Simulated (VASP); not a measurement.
# Si48C47 (a cell with a defect) in VASP: notebook, part 2 of 3

VASP 6.6.1. The steps go on from the part before.

### Step 3. Single point, PBEsol, collinear spin

File INCAR:

```
PREC = Accurate
ENCUT = 520
EDIFF = 1E-6
ISMEAR = -1
SIGMA = 0.05
LREAL = Auto
LASPH = True
NELM = 200
ALGO = Normal
ISIF = 2
LWAVE = False
LCHARG = True
ISPIN = 2
MAGMOM = 0 0 0 0 0 0.25 0.25 0 0 0.25 0 0 0 0 0 0 0 0.25 0 0 0 0 0 0 0 0 0 0 0 0 0 0 0 0 0 0 0 0 0 0 0 0 0 0 0 0 0 0 0 0 0 0 0 0 0 0 0 0 0 0 0 0 0 0 0 0 0 0 0 0 0 0 0 0 0 0 0 0 0 0 0 0 0 0 0 0 0 0 0 0 0 0 0 0 0
LORBIT = 11
GGA = PS
LELF = True
LVHAR = True
NBANDS = 247
NELECT = 383.0
ISYM = -1
GGA_COMPAT = False
KPAR = 1
```

File KPOINTS:

```
explicit points
1
Reciprocal
  0.25000000   0.25000000   0.25000000 1
```

File POSCAR:

```
Si48C47
1.0
    9.2342040000      0.0000000000      0.0000000000
    0.0000000000     10.6627400000      0.0000000000
    0.0000000000      0.0000000000     10.0759470000
Si C
48 47
Direct
    0.0004190000      0.0011440000      0.4992570000
    0.3360440000      0.0036010000      0.4987250000
    0.1718410000      0.2528780000      0.4981430000
    0.0004580000      0.4986810000      0.4979060000
    0.6673710000      0.0004520000      0.4989220000
    0.5111480000      0.2706420000      0.4982090000
    0.3587830000      0.4969120000      0.4975180000
    0.1668960000      0.7496010000      0.4986690000
    0.8323570000      0.2522830000      0.4981050000
    0.6332150000      0.4825530000      0.4982030000
    0.5001270000      0.7475250000      0.4978260000
    0.8307320000      0.7459280000      0.4984040000
    0.0005020000      0.1681300000      0.2509850000
    0.3359470000      0.1682520000      0.2513850000
    0.1684830000      0.4180640000      0.2515050000
    0.9996930000      0.6659930000      0.2500270000
    0.6659010000      0.1673140000      0.2510980000
    0.4992370000      0.4168340000      0.2627750000
    0.3327930000      0.6655700000      0.2505980000
    0.1669160000      0.9170700000      0.2507610000
    0.8311530000      0.4177690000      0.2524040000
    0.6660050000      0.6645980000      0.2516350000
    0.5003060000      0.9162400000      0.2505590000
    0.8332750000      0.9161000000      0.2507720000
    0.1673580000      0.0841020000      0.7490500000
    0.0002800000      0.3336940000      0.7487320000
    0.5000150000      0.0838400000      0.7494070000
    0.3351610000      0.3341650000      0.7490770000
    0.1665960000      0.5823630000      0.7485400000
    0.9993270000      0.8330010000      0.7486950000
    0.8328700000      0.0839980000      0.7491590000
    0.6653250000      0.3340180000      0.7496650000
    0.4997450000      0.5816230000      0.7493360000
    0.3332850000      0.8329230000      0.7487380000
    0.8316410000      0.5817890000      0.7481060000
    0.6661780000      0.8325790000      0.7489190000
    0.9999590000      0.0002830000      0.9999390000
    0.3338940000      0.9996640000      0.0002550000
    0.1675720000      0.2507730000      0.0003130000
    0.9997140000      0.5005370000      0.0002170000
    0.6663530000      0.9994640000      0.0001200000
    0.5004160000      0.2499640000      0.0005880000
    0.3332680000      0.5003360000      0.0002660000
    0.1660350000      0.7495510000      0.9997800000
    0.8330810000      0.2506450000      0.0005800000
    0.6663370000      0.4998570000      0.0005300000
    0.4997490000      0.7491110000      0.0001800000
    0.8333140000      0.7490640000      0.9996900000
    0.0000110000      0.0006350000      0.1875430000
    0.3334600000      0.0001100000      0.1876400000
    0.1675170000      0.2503930000      0.1871770000
    0.9995630000      0.4995310000      0.1873120000
    0.6671620000      0.9996130000      0.1871820000
    0.5007450000      0.2492160000      0.1851930000
    0.3324010000      0.5008840000      0.1846040000
    0.1660800000      0.7507270000      0.1869610000
    0.8335600000      0.2502310000      0.1872820000
    0.6671120000      0.5003150000      0.1852410000
    0.4997340000      0.7498780000      0.1869200000
    0.8332160000      0.7499570000      0.1869980000
    0.9999830000      0.0003160000      0.6873520000
    0.3333250000      0.9999200000      0.6867960000
    0.1674930000      0.2504380000      0.6868550000
    0.9996240000      0.4999310000      0.6861370000
    0.6668620000      0.9994430000      0.6870220000
    0.5002570000      0.2482090000      0.6909060000
    0.3317810000      0.5006800000      0.6903620000
    0.1659350000      0.7501000000      0.6867660000
    0.8330920000      0.2502330000      0.6870070000
    0.6662410000      0.4997440000      0.6903100000
    0.4995200000      0.7494380000      0.6866200000
    0.8327490000      0.7494250000      0.6865810000
    0.0019530000      0.1681110000      0.4388100000
    0.3385180000      0.1697310000      0.4380090000
    0.1712950000      0.4188580000      0.4379440000
    0.0000480000      0.6663050000      0.4376210000
    0.6694720000      0.1639450000      0.4375340000
    0.3310820000      0.6691150000      0.4370150000
    0.1672670000      0.9183910000      0.4385470000
    0.8308440000      0.4180210000      0.4383630000
    0.6650830000      0.6638670000      0.4373720000
    0.5006770000      0.9165990000      0.4383300000
    0.8345410000      0.9148500000      0.4386500000
    0.1669560000      0.0834350000      0.9377310000
    0.0003140000      0.3333960000      0.9375300000
    0.5001310000      0.0815460000      0.9377700000
    0.3335840000      0.3332920000      0.9380380000
    0.1652250000      0.5840240000      0.9371650000
    0.9995700000      0.8338180000      0.9372510000
    0.8332500000      0.0833820000      0.9377930000
    0.6673070000      0.3329000000      0.9384600000
    0.4998740000      0.5837070000      0.9381330000
    0.3329570000      0.8330470000      0.9374000000
    0.8340010000      0.5835360000      0.9367380000
    0.6667080000      0.8328180000      0.9374490000
```

Potentials or basis: VASP PAW PBE potentials, release 64 (Si, C).

Started as:

```sh
cat potpaw_PBE.64/Si/POTCAR potpaw_PBE.64/C/POTCAR > POTCAR
mpirun -np 4 vasp_std > vasp.out
```

Run time: 3.1 min. Hardware: 4 MPI ranks of Intel Xeon 6975P-C (Granite Rapids), shared host; peak memory 0.49 GiB.

Results (log left out):

* Free energy: -720.0346 eV
* Largest force: 0.043 eV/Å
* Net moment: 0.95 μB per cell
* Site moments: Si +0.00, +0.01, -0.00, +0.05, +0.04, +0.10 (each value once); C +0.00, -0.00, +0.02, +0.01, +0.03 (each value once) μB
* Valence electrons inside the program's atomic spheres: Si 1.69, 1.68, 1.70, 1.61, 1.55, 1.65 (each value once); C 2.53, 2.54, 2.51, 2.50 (each value once)

Forces in eV/Å, atoms in the order of the input:
```
Si   0.001 -0.002  0.006
Si   0.003 -0.007  0.007
Si  -0.015 -0.016  0.004
Si  -0.002  0.015  0.003
Si   0.002  0.004 -0.003
Si   0.002 -0.015  0.015
Si  -0.035  0.011  0.022
Si  -0.001 -0.002  0.008
Si  -0.001 -0.021  0.004
Si   0.020 -0.001 -0.019
Si  -0.020  0.011  0.000
Si   0.013  0.004  0.013
Si   0.001 -0.004 -0.005
Si  -0.001  0.004 -0.014
Si   0.001 -0.008 -0.025
Si   0.001  0.005 -0.011
Si   0.005 -0.007  0.012
Si   0.029 -0.004 -0.009
Si  -0.005  0.002  0.001
Si  -0.006  0.003 -0.005
Si   0.007 -0.010 -0.017
Si   0.000  0.009 -0.009
Si  -0.002 -0.004 -0.001
Si   0.002  0.008 -0.011
Si  -0.009  0.001  0.001
Si  -0.002  0.000  0.004
Si   0.005 -0.007 -0.001
Si  -0.002  0.003  0.012
Si  -0.010  0.003  0.004
Si  -0.002  0.004  0.003
Si   0.003 -0.003  0.004
Si   0.005 -0.014  0.009
Si  -0.001  0.005  0.004
Si   0.002  0.009  0.006
Si  -0.001  0.004 -0.008
Si  -0.014  0.007  0.000
Si   0.006  0.001  0.002
Si  -0.003  0.009  0.006
Si   0.002  0.004  0.000
Si  -0.004  0.002  0.007
Si   0.003 -0.001  0.005
Si   0.003  0.004  0.001
Si  -0.002 -0.005  0.005
Si   0.004  0.006 -0.001
Si   0.003 -0.010  0.002
Si  -0.001  0.000 -0.005
Si   0.005 -0.001  0.002
Si  -0.001  0.002  0.007
C    0.001  0.006  0.002
C    0.004  0.004  0.001
C   -0.003  0.001  0.012
C    0.007 -0.011  0.010
C    0.003 -0.001 -0.001
C   -0.009  0.004  0.014
C   -0.003  0.007  0.028
C   -0.004  0.001  0.012
C    0.003  0.006  0.004
C    0.007  0.005  0.002
C    0.009  0.001 -0.001
C    0.003 -0.005  0.007
C    0.000  0.005 -0.005
C    0.007 -0.005  0.002
C    0.001  0.003 -0.004
C    0.006  0.002  0.004
C   -0.005 -0.003  0.005
C    0.006  0.004 -0.013
C    0.002  0.008 -0.018
C   -0.003 -0.003 -0.001
C    0.002  0.003 -0.004
C   -0.012  0.002 -0.015
C    0.007 -0.010 -0.001
C    0.009 -0.006 -0.004
C    0.000  0.011 -0.006
C    0.011  0.016 -0.001
C    0.018  0.003 -0.004
C   -0.004  0.003  0.002
C    0.001  0.008 -0.008
C    0.014 -0.010  0.008
C    0.009  0.004 -0.008
C   -0.018  0.000 -0.006
C   -0.030 -0.028 -0.005
C    0.005  0.001 -0.004
C   -0.003 -0.003 -0.002
C    0.005 -0.004  0.000
C   -0.001 -0.006 -0.004
C    0.000  0.008 -0.009
C   -0.007 -0.002 -0.003
C    0.006  0.001  0.002
C   -0.005 -0.007  0.001
C   -0.011  0.009 -0.006
C   -0.002  0.005 -0.003
C   -0.003 -0.010 -0.005
C   -0.012 -0.005  0.000
C    0.004 -0.005 -0.008
C    0.000 -0.001  0.002
```

Levels at points of the mesh, in eV from the Fermi level:
Spin up:
```tsv
k point	band 189	band 190	band 191	band 192	band 193	band 194	band 195	band 196
(0.25, 0.25, 0.25)	-2.48	-0.78	-0.59	-0.17	0.26	0.48	0.57	0.68
```
Spin down:
| k point | band 189 | band 190 | band 191 | band 192 | band 193 | band 194 |
| --- | --- | --- | --- | --- | --- | --- |
| (0.25, 0.25, 0.25) | -2.46 | -0.70 | -0.50 | 0.19 | 0.28 | 0.50 |

Caveat: the cell carries a net charge on a neutralising background, which shifts energy and pressure; the cell is charged against a uniform background, so pressure and absolute levels hang on convention; the PAW data sets were made with another functional, which shifts forces and pressure a little.

### Step 4. Single point, PBEsol, collinear spin

File INCAR:

```
SYSTEM = Si48C47
PREC = Accurate ; ENCUT = 520
EDIFF = 1E-6 ; ISMEAR = -1
SIGMA = 0.05 ; LREAL = Auto
LASPH = .True. ; NELM = 200
ALGO = Normal ; ISIF = 2
LWAVE = .False. ; LCHARG = .False.
ISPIN = 2 ; MAGMOM = 0 0 0 0 0 0.25 0.25 0 0 0.25 0 0 0 0 0 0 0 0.25 0 0 0 0 0 0 0 0 0 0 0 0 0 0 0 0 0 0 0 0 0 0 0 0 0 0 0 0 0 0 0 0 0 0 0 0 0 0 0 0 0 0 0 0 0 0 0 0 0 0 0 0 0 0 0 0 0 0 0 0 0 0 0 0 0 0 0 0 0 0 0 0 0 0 0 0 0
LORBIT = 11 ; GGA = PS
NBANDS = 247 ; NELECT = 379.0
ISYM = -1 ; GGA_COMPAT = .False.
KPAR = 1
```

KPOINTS is that of step 3.

File POSCAR:

```
Si48C47
1.0
    9.2342040000      0.0000000000      0.0000000000
    0.0000000000     10.6627400000      0.0000000000
    0.0000000000      0.0000000000     10.0759470000
Si C
48 47
Direct
    0.0004020000      0.0003430000      0.4997340000
    0.3339100000      0.0002930000      0.4993890000
    0.1667470000      0.2502820000      0.5004130000
    0.9998580000      0.5017420000      0.5015630000
    0.6664290000      0.0005180000      0.4993630000
    0.5003470000      0.2495750000      0.4952940000
    0.3316910000      0.5053480000      0.5065690000
    0.1664220000      0.7503410000      0.5006000000
    0.8339150000      0.2500050000      0.5002430000
    0.6680940000      0.5047310000      0.5070120000
    0.5003040000      0.7517900000      0.5007030000
    0.8338440000      0.7506510000      0.5007280000
    0.0002350000      0.1661010000      0.2492920000
    0.3326190000      0.1650630000      0.2473790000
    0.1669880000      0.4158290000      0.2503590000
    0.0000880000      0.6661210000      0.2499750000
    0.6676570000      0.1651330000      0.2472600000
    0.4997400000      0.4094680000      0.2441310000
    0.3340860000      0.6660540000      0.2496020000
    0.1668080000      0.9158970000      0.2491340000
    0.8331360000      0.4155630000      0.2503760000
    0.6661560000      0.6659980000      0.2498320000
    0.5001460000      0.9163970000      0.2491140000
    0.8335010000      0.9160310000      0.2491650000
    0.1665670000      0.0836720000      0.7497540000
    0.0001160000      0.3335010000      0.7503340000
    0.5001580000      0.0838080000      0.7468900000
    0.3327900000      0.3336150000      0.7500250000
    0.1657580000      0.5844120000      0.7515550000
    0.0001610000      0.8340320000      0.7503610000
    0.8337500000      0.0836350000      0.7496870000
    0.6675960000      0.3336500000      0.7501310000
    0.5002320000      0.5849370000      0.7524510000
    0.3334600000      0.8341470000      0.7500950000
    0.8346160000      0.5845840000      0.7520730000
    0.6667890000      0.8341860000      0.7501540000
    0.0001440000      0.9997890000      0.9995700000
    0.3333850000      0.9998520000      0.9984730000
    0.1665530000      0.2496830000      0.9993260000
    0.0001110000      0.4994190000      0.0010700000
    0.6668380000      0.9998680000      0.9984710000
    0.5001180000      0.2486690000      0.9967660000
    0.3339370000      0.4992740000      0.0000210000
    0.1668340000      0.7499770000      0.0002240000
    0.8337120000      0.2495920000      0.9993030000
    0.6661380000      0.4992330000      0.0003430000
    0.5001120000      0.7504050000      0.0001410000
    0.8334390000      0.7500470000      0.0003690000
    0.0002210000      0.9994120000      0.1870410000
    0.3334090000      0.9988990000      0.1861510000
    0.1667690000      0.2496850000      0.1868360000
    0.0001210000      0.4989840000      0.1888440000
    0.6669650000      0.9988870000      0.1861150000
    0.5001570000      0.2450390000      0.1829940000
    0.3339530000      0.4985290000      0.1891570000
    0.1671180000      0.7489590000      0.1876640000
    0.8336880000      0.2495410000      0.1867370000
    0.6661200000      0.4983720000      0.1896610000
    0.5001860000      0.7494920000      0.1875180000
    0.8332530000      0.7489530000      0.1878310000
    0.0001510000      0.0003230000      0.6869330000
    0.3331920000      0.0008590000      0.6861210000
    0.1667310000      0.2504230000      0.6871550000
    0.0000660000      0.5004030000      0.6881350000
    0.6669700000      0.0008690000      0.6860910000
    0.5001310000      0.2536000000      0.6828000000
    0.3337540000      0.5009370000      0.6905150000
    0.1668480000      0.7504100000      0.6876090000
    0.8334450000      0.2503840000      0.6870950000
    0.6670010000      0.5011280000      0.6911220000
    0.5000930000      0.7507020000      0.6876490000
    0.8333470000      0.7504690000      0.6877520000
    0.0005320000      0.1673970000      0.4375880000
    0.3332470000      0.1686520000      0.4356300000
    0.1706020000      0.4174010000      0.4389210000
    0.0001500000      0.6670600000      0.4381880000
    0.6671780000      0.1688080000      0.4354280000
    0.3353770000      0.6669740000      0.4376780000
    0.1674660000      0.9168920000      0.4373310000
    0.8301000000      0.4163200000      0.4384500000
    0.6652760000      0.6670240000      0.4379100000
    0.5002540000      0.9175910000      0.4372850000
    0.8331610000      0.9175250000      0.4373320000
    0.1666790000      0.0832200000      0.9374530000
    0.0001100000      0.3333160000      0.9379060000
    0.5001100000      0.0828630000      0.9346880000
    0.3336140000      0.3329480000      0.9373620000
    0.1667650000      0.5829990000      0.9393330000
    0.0001430000      0.8330550000      0.9381450000
    0.8336050000      0.0831620000      0.9373940000
    0.6666970000      0.3329270000      0.9374990000
    0.5001200000      0.5834670000      0.9395070000
    0.3333730000      0.8331220000      0.9377330000
    0.8335860000      0.5831510000      0.9397810000
    0.6668860000      0.8331470000      0.9378100000
```

Started as:

```sh
cat potpaw_PBE.64/Si/POTCAR potpaw_PBE.64/C/POTCAR > POTCAR
mpirun -np 4 vasp_std > vasp.out
```

Run time: 2.5 min. Hardware: 4 MPI ranks of Intel Xeon 6975P-C (Granite Rapids), shared host; peak memory 0.49 GiB.

It converged, with:

```
Free energy                                           : -759.5302 eV
Largest force                                         : 0.018 eV/Å
Net moment                                            : 0.96 μB per cell
Site moments                                          : Si +0.00, +0.01, +0.04, +0.06, -0.00, +0.12 (each value once); C +0.00, -0.00, +0.02, +0.01 (each value once) μB
Valence electrons inside the program's atomic spheres : Si 1.67, 1.68, 1.66, 1.62, 1.64 (each value once); C 2.53, 2.54, 2.52, 2.51, 2.50 (each value once)
```

Forces in eV/Å, atoms in the order of the input:
```
Si  -0.001  0.000 -0.001
Si   0.000  0.004 -0.003
Si   0.002 -0.001 -0.002
Si  -0.002  0.003 -0.003
Si   0.000  0.005 -0.002
Si  -0.007  0.001 -0.016
Si   0.017 -0.004 -0.003
Si   0.008 -0.007  0.001
Si  -0.001 -0.005  0.000
Si  -0.012  0.005 -0.004
Si   0.002  0.001  0.001
Si  -0.009 -0.006 -0.002
Si   0.000 -0.002  0.000
Si   0.001 -0.001 -0.001
Si  -0.003  0.000 -0.001
Si   0.000  0.001  0.004
Si  -0.004 -0.002 -0.001
Si  -0.001 -0.014  0.002
Si   0.001  0.001 -0.001
Si  -0.002  0.002  0.003
Si   0.001  0.002 -0.002
Si  -0.002  0.002 -0.001
Si   0.000  0.000  0.002
Si   0.001  0.002  0.004
Si  -0.003 -0.003  0.000
Si   0.001  0.001  0.002
Si   0.000 -0.002 -0.004
Si   0.000  0.002  0.002
Si  -0.001 -0.004 -0.006
Si   0.002 -0.001 -0.003
Si   0.001 -0.002 -0.002
Si   0.001  0.006 -0.002
Si  -0.001  0.002 -0.002
Si   0.001 -0.001 -0.001
Si   0.001 -0.003 -0.007
Si   0.000  0.000 -0.001
Si   0.000  0.000  0.003
Si  -0.001  0.001  0.000
Si   0.003  0.001  0.000
Si   0.000 -0.003  0.006
Si   0.004  0.001 -0.001
Si  -0.002 -0.002 -0.008
Si   0.002 -0.002  0.002
Si   0.003  0.003  0.001
Si   0.001  0.000  0.000
Si  -0.004  0.000 -0.005
Si   0.002  0.003  0.000
Si  -0.001  0.002  0.001
C    0.000 -0.003 -0.003
C    0.001 -0.001  0.002
C    0.000 -0.002  0.003
C    0.001 -0.004 -0.007
C    0.003 -0.004  0.005
C    0.003 -0.005  0.010
C   -0.001  0.010  0.005
C   -0.001  0.000 -0.001
C    0.002 -0.004  0.005
C    0.000  0.002  0.010
C   -0.002 -0.005 -0.004
C    0.000  0.001 -0.003
C    0.000  0.003 -0.002
C   -0.001  0.003  0.009
C   -0.001 -0.001  0.003
C   -0.003  0.000  0.007
C    0.003 -0.001  0.008
C    0.002  0.011  0.001
C    0.001  0.002  0.008
C   -0.003  0.004  0.004
C   -0.001 -0.002  0.002
C   -0.008 -0.003  0.007
C   -0.003  0.004  0.000
C    0.001  0.001  0.003
C   -0.003  0.003 -0.003
C   -0.008 -0.009 -0.006
C   -0.014 -0.001 -0.011
C    0.001  0.010 -0.008
C    0.007  0.004 -0.005
C   -0.005  0.005 -0.006
C    0.001 -0.001 -0.004
C    0.013 -0.003 -0.005
C    0.017  0.007 -0.002
C   -0.001  0.006 -0.003
C    0.001  0.005  0.002
C    0.001  0.000  0.000
C    0.002 -0.005  0.000
C    0.000  0.002  0.007
C   -0.006 -0.001  0.006
C    0.002 -0.003  0.007
C   -0.002 -0.006 -0.001
C   -0.003  0.003  0.003
C    0.002 -0.002  0.005
C    0.000 -0.004  0.000
C    0.000  0.001 -0.001
C    0.003 -0.004  0.007
C    0.003  0.001 -0.001
```

Levels at points of the mesh, in eV from the Fermi level:
Spin up:
| k point | band 188 | band 189 | band 190 | band 191 | band 192 | band 193 |
| --- | --- | --- | --- | --- | --- | --- |
| (0.25, 0.25, 0.25) | -1.98 | -1.79 | -0.19 | 0.34 | 0.37 | 1.06 |
Spin down:
```csv
k point,band 187,band 188,band 189,band 190,band 191,band 192
"(0.25, 0.25, 0.25)",-2.14,-1.97,-1.78,0.20,0.46,0.50
```

Caveat: the cell carries a net charge on a neutralising background, which shifts energy and pressure; the cell is charged against a uniform background, so pressure and absolute levels hang on convention; the PAW data sets were made with another functional, which shifts forces and pressure a little.

(Part 2 of 3 ends here.)
